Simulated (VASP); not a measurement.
# GaS5: single point with PBE

Crystal: GaS5.

```
Ga S
1.0
    -2.56402    2.56402    4.88322
     2.56402   -2.56402    4.88322
     2.56402    2.56402   -4.88322
Ga S
1 5
Direct
  0.50000 0.50000 0.00000
  0.14932 0.64932 0.50000
  0.64932 0.14932 0.50000
  0.85068 0.35068 0.50000
  0.35068 0.85068 0.50000
  0.00000 0.00000 0.00000
```

The cell was generated, and may not be a known phase.

```
Program             : VASP 6.6.1
Task                : single point
Functional          : PBE
Potentials or basis : VASP PAW PBE potentials, release 64 (Ga_d, S)
Cutoff              : 500 eV
k mesh              : 4 × 4 × 4
Occupations         : gaussian, width 0.2 eV
Spin                : no spin polarisation
```

* Pressure: -0.3 GPa
* Largest force: 0.189 eV/Å
* Band gap on the k mesh: zero (an odd number of electrons rules out a gap without spin polarisation)

Forces on the atoms (eV/Å):
```
Ga   0.000  0.000  0.000
S    0.000  0.000  0.189
S    0.000  0.000  0.189
S    0.000  0.000 -0.189
S    0.000  0.000 -0.189
S    0.000  0.000  0.000
```

Stress tensor (GPa, compression positive):
```
-0.07  0.00  0.00
 0.00 -0.07  0.00
 0.00  0.00 -0.83
```

Levels at points of the mesh, in eV from the Fermi level:
```tsv
k point	band 17	band 18	band 19	band 20	band 21	band 22	band 23	band 24	band 25	band 26
(0.00, 0.00, 0.00)	-3.65	-3.58	-2.65	-1.67	0.16	0.16	0.93	0.93	1.78	2.43
(0.50, 0.00, 0.00)	-3.59	-2.52	-1.73	-1.33	-1.12	-0.59	1.08	1.15	2.95	3.81
(0.50, 0.50, 0.00)	-3.08	-2.78	-1.69	-0.88	-0.51	0.44	0.62	0.79	1.67	3.69
(0.50, 0.50, 0.50)	-3.04	-2.21	-2.21	-1.38	-1.38	-1.23	0.14	0.14	1.48	2.31
```

Run time: 93 s on 1 thread of Intel Xeon 8481C, with other jobs on the host, peak memory 0.32 GiB.

Caveat: an odd number of electrons without spin polarisation forces a metal; a magnetic or distorted state may lie lower.
